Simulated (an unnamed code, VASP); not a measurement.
# One calculation of SnS, two programs

File POSCAR:

```
SnS
1.0
    4.3822216511      0.0000000000      0.0000000000
    0.0000000000      4.0518765685      0.0000000000
    0.0000000000      0.0000000000     30.0000000000
Sn S
2 2
Direct
    0.0791031454      0.2500000000      0.5491108276
    0.5791031454      0.7500000000      0.4508891724
    0.4808968546      0.7500000000      0.5362107393
   -0.0191031454      0.2500000000      0.4637892607
```

File INCAR.step1:

```
  PREC = Accurate
  ENCUT = 440
  ISMEAR = 0
  SIGMA = 0.02
  LREAL = F
  LASPH = T
  NELM = 120
  LDIPOL = T
  IDIPOL = 3
  DIPOL = 0.5 0.5 0.500
  NBANDS = 28
  GGA = PE
  ALGO = Normal
  EDIFF = 1E-5
  LWAVE = T
  LCHARG = F
  GGA_COMPAT = F
  NELMDL = -8
```

File INCAR.step2:

```
  PREC = Accurate
  ENCUT = 440
  EDIFF = 1E-6
  ISMEAR = 0
  SIGMA = 0.02
  LREAL = F
  LASPH = T
  NELM = 120
  ALGO = Normal
  ISIF = 2
  LWAVE = F
  LCHARG = F
  LDIPOL = T
  IDIPOL = 3
  DIPOL = 0.5 0.5 0.500
  METAGGA = R2SCAN
  LMIXTAU = T
  NBANDS = 28
  ISTART = 1
  GGA_COMPAT = F
```

The input KPOINTS:

```
regular mesh
0
Gamma
  6 8 1
```

Input for the unnamed code:

```yaml
crystal:
  lattice:
    - [4.3822216511, 0.0, 0.0]
    - [0.0, 4.0518765685, 0.0]
    - [0.0, 0.0, 30.0]
  atoms:
    - { symbol: Sn, position: [0.0791031454, 0.25, 0.5491108276] }
    - { symbol: Sn, position: [0.5791031454, 0.75, 0.4508891724] }
    - { symbol: S, position: [0.4808968546, 0.75, 0.5362107393] }
    - { symbol: S, position: [-0.0191031454, 0.25, 0.4637892607] }
  periodic: [true, true, false]
basis:
  ecutwfc: 500
kpoints:
  mp_grid: { grid: [6, 8, 1] }
  band_path:
    path:
      - [0, 0, 0]
      - [0.5, 0, 0]
      - [0.5, 0.5, 0]
      - [0, 0.5, 0]
      - [0, 0, 0]
      - [0.5, 0.5, 0]
    npoints: 8
hamiltonian:
  xc: r2scan
scf:
  occupations: { method: gaussian, width: 0.02 }
output:
  forces: true
  stress: true
  eigenvalues: true
  populations: true
  write_density: true
  write_potential: true
  elf: true
  volumetric_format: npy
```

Alike in both runs: task single point; functional r2SCAN; k mesh 6 × 8 × 1; occupations gaussian, width 0.02 eV; no spin polarisation.

|  | VASP | unnamed code |
| --- | --- | --- |
| version | VASP 6.6.1 | unnamed code |
| potentials or method | VASP PAW PBE potentials, release 64 (Sn_d, S) | scalar-relativistic, plane waves, PAW |
| plane-wave cutoff (eV) | 440 | 500 |
| valence electrons in the cell | 40 | 40 |

|  | VASP | unnamed code | unnamed code less VASP |
| --- | --- | --- | --- |
| gap on the k mesh at the Fermi level (eV) | 2.01 | 2.01 | +0.001 |
| least direct gap on the mesh (eV) | 2.10 | 2.11 | +0.006 |
| rms of the force components (eV/Å) | 0.124 | 0.130 | +0.0056 |

VASP's potentials were made for PBE, not for r2SCAN. Atom by atom the forces differ by 0.006 eV/Å (rms over components). With one functional, cell and mesh, what is left measures potentials, basis and numerics. The unnamed code's warnings: xc potential rough in thin density.

Cost of the runs:

|  | unnamed code | VASP |
| --- | --- | --- |
| wall time | 38 s | not given |
| run on | 1 thread | 1 core |
| processor | AMD EPYC 9R45 (Zen 5) | virtual AMD Turin |
| launch command | `dft run input.yaml --threads 1 --pin off --max-ram 2560MiB --backend cpu --events-out ev --progress --plain --runs-dir out` | `mpirun -np 1 vasp_std > vasp.out` |

Each run was timed once on a shared host, so it is rough. A run may also have computed things that aren't shown. The unnamed code was a development build.
